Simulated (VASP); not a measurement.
# Zn36HO36 (a cell with a defect) in VASP: a series of runs, part 2 of 2

VASP 6.6.1. Earlier steps stand in the parts before.

**3. Single point, PBE**

INCAR reads:

```
  PREC = Accurate
  ENCUT = 520
  EDIFF = 1E-6
  ISMEAR = -1
  SIGMA = 0.01
  LREAL = Auto
  LASPH = T
  NELM = 120
  ALGO = Normal
  ISIF = 2
  LWAVE = F
  LCHARG = F
  GGA = PE
  NELECT = 648.0
  NBANDS = 366
  GGA_COMPAT = F
```

KPOINTS reads:

```
regular mesh
0
Gamma
  1 1 1
```

POSCAR reads:

```
Zn36HO36
1.0
    9.8397449300      0.0000000000      0.0000000000
   -4.9198724600      8.5214690700      0.0000000000
    0.0000000000      0.0000000000     10.5880969800
Zn O H
36 36 1
Direct
    0.2220914606      0.1093569656      0.2506408852
    0.1187476610      0.2282044310      0.0004895120
    0.2224653162      0.1095339304      0.7496573761
    0.1118673784      0.2204401594      0.5003512916
    0.2203017640      0.4423795908      0.2519146741
    0.1070865103      0.5518305543      0.0006621586
    0.2210046638      0.4427518271      0.7468045500
    0.1095466447      0.5530610933      0.4997577950
    0.2202593430      0.7745082386      0.2519284632
    0.1187327759      0.8871720284      0.0004930064
    0.2209732720      0.7748342388      0.7467838663
    0.1118610738      0.8880310352      0.5003470416
    0.5549526566      0.1102539940      0.2518818070
    0.4453559850      0.2210368875      0.0001960692
    0.5551245937      0.1093586085      0.7490260067
    0.4436707540      0.2201459613      0.5006659846
    0.5549634698      0.4413484305      0.2518757625
    0.4319593019      0.5349629228      0.0043074785
    0.5551452830      0.4423929688      0.7490219456
    0.4437578558      0.5528586634      0.4990051574
    0.5535432611      0.7751033238      0.2511319083
    0.4317878104      0.8936686782      0.0043192842
    0.5552031241      0.7759311154      0.7402035526
    0.4437375888      0.8875095289      0.4989941072
    0.8890522887      0.1135524863      0.2550148535
    0.7761751206      0.2207803589      0.0016465660
    0.8896529490      0.1106886609      0.7472782895
    0.7768630517      0.2210732662      0.5011379297
    0.8879552328      0.4422602452      0.2506035792
    0.7762109013      0.5519645687      0.0016449604
    0.8881002975      0.4423276044      0.7503607131
    0.7768705761      0.5523643824      0.5011319796
    0.8890340917      0.7720837740      0.2550189146
    0.8549080675      0.9256982494      0.0178709168
    0.8896466793      0.7755317711      0.7472611004
    0.7779566517      0.8872725979      0.5005635111
    0.2220158665      0.1093094386      0.4389407283
    0.1095667441      0.2195524017      0.1889263013
    0.2216018838      0.1091129936      0.9399263171
    0.1114088532      0.2201332874      0.6892899653
    0.2215124233      0.4424646700      0.4397708114
    0.1102511273      0.5534220639      0.1891603377
    0.2188886862      0.4431460079      0.9364541162
    0.1094434252      0.5530085202      0.6886032508
    0.2214853443      0.7756287027      0.4397776115
    0.1095531117      0.8866288122      0.1889292291
    0.2187821141      0.7723060362      0.9364321104
    0.1114031542      0.8878818826      0.6892803318
    0.5551778783      0.1095062356      0.4400223202
    0.4436893055      0.2201680232      0.1887640436
    0.5551330784      0.1088162138      0.9389792159
    0.4441642180      0.2203948620      0.6898719396
    0.5551850841      0.4422922819      0.4400188257
    0.4436710971      0.5531989803      0.1902725300
    0.5551753199      0.4430211468      0.9389722269
    0.4439805323      0.5535566651      0.6888611819
    0.5560299612      0.7763276432      0.4392128263
    0.4436311876      0.8871083070      0.1902787634
    0.5261721945      0.7614827850      0.9373317055
    0.4439467155      0.8870403610      0.6888418206
    0.8884949131      0.1094502594      0.4416951421
    0.7766285560      0.2196701044      0.1897887792
    0.8930465375      0.1147265797      0.9382296950
    0.7772437076      0.2201274199      0.6902347054
    0.8878617877      0.4422140090      0.4391405754
    0.7766450411      0.5535436392      0.1897889681
    0.8861848724      0.4413592268      0.9395839516
    0.7772584607      0.5536830517      0.6902265831
    0.8884877830      0.7756231872      0.4416955199
    0.7795501360      0.8880804399      0.1895170590
    0.8930681484      0.7748655714      0.9382013613
    0.7776533772      0.8871168736      0.6911586675
    0.6216437404      0.8094729845     -0.0123667171
```

Potentials or basis: VASP PAW PBE potentials, release 64 (Zn, O, H).

The run is started by

```bash
cat potpaw_PBE.64/Zn/POTCAR potpaw_PBE.64/O/POTCAR potpaw_PBE.64/H/POTCAR > POTCAR
mpirun -np 1 vasp_gam > vasp.out
```

Run time: 14 min. Hardware: 1 thread of AMD EPYC 7R43 (Zen 3), shared host; peak memory 0.97 GiB.

It converged, with:

```yaml
Free_energy: -324.2532 eV
Largest_force: 0.130 eV/Å
```

Forces in eV/Å, atoms in the order of the input:
```
Zn   0.001  0.001 -0.001
Zn   0.003 -0.005  0.003
Zn   0.000  0.000  0.003
Zn  -0.001  0.002  0.003
Zn   0.002  0.000 -0.002
Zn   0.000  0.000 -0.001
Zn   0.003  0.002  0.001
Zn   0.002  0.000  0.000
Zn   0.002  0.002 -0.002
Zn  -0.003  0.005  0.003
Zn   0.003  0.001  0.001
Zn   0.000  0.000  0.002
Zn   0.000 -0.001  0.000
Zn   0.000  0.001 -0.001
Zn  -0.001 -0.004  0.002
Zn   0.000  0.001  0.001
Zn  -0.002  0.000  0.000
Zn  -0.003  0.008  0.000
Zn  -0.005  0.001  0.001
Zn  -0.001  0.007  0.003
Zn   0.007  0.004 -0.017
Zn   0.006 -0.006  0.000
Zn  -0.007 -0.004  0.051
Zn   0.006 -0.004  0.001
Zn   0.002  0.001  0.004
Zn   0.001 -0.004 -0.002
Zn  -0.002 -0.005  0.006
Zn  -0.001  0.000  0.003
Zn   0.001 -0.001 -0.001
Zn  -0.003  0.003 -0.002
Zn   0.001 -0.001  0.003
Zn  -0.001 -0.001  0.003
Zn   0.002  0.002  0.005
Zn   0.023  0.015  0.035
Zn  -0.006  0.002  0.007
Zn  -0.007 -0.003  0.006
O    0.001  0.002  0.001
O    0.000  0.002  0.000
O   -0.002  0.001  0.000
O    0.001  0.000  0.003
O   -0.001 -0.002  0.007
O    0.004 -0.001  0.000
O   -0.022  0.011 -0.018
O   -0.001 -0.005  0.000
O    0.001 -0.001  0.004
O   -0.002  0.002  0.001
O    0.002 -0.020 -0.019
O   -0.002  0.002  0.003
O    0.000 -0.001  0.005
O    0.003 -0.002  0.003
O    0.007  0.004 -0.007
O    0.002 -0.001  0.000
O    0.001 -0.001  0.002
O    0.002  0.002  0.006
O    0.007  0.001 -0.006
O   -0.003 -0.012 -0.002
O    0.000 -0.003 -0.005
O    0.003  0.002  0.002
O   -0.075 -0.046 -0.095
O   -0.008  0.006 -0.002
O   -0.001  0.003  0.012
O   -0.005 -0.002  0.002
O   -0.030  0.023 -0.021
O   -0.004  0.000  0.004
O   -0.002  0.000  0.002
O   -0.002 -0.003  0.001
O   -0.001 -0.001 -0.003
O    0.000 -0.005  0.003
O    0.000  0.000  0.009
O   -0.016 -0.009  0.029
O    0.010 -0.032 -0.019
O    0.003  0.003  0.002
H    0.111  0.063 -0.024
```

Levels at points of the mesh, in eV from the Fermi level:
```csv
k point,band 322,band 323,band 324,band 325,band 326,band 327
"(0.00, 0.00, 0.00)",-0.35,-0.26,-0.26,0.41,2.96,3.07
```

Caveat: the k points lie up to 0.74 Å⁻¹ apart; the cell carries a net charge on a neutralising background, which shifts energy and pressure; the cell is charged against a uniform background, so pressure and absolute levels hang on convention.
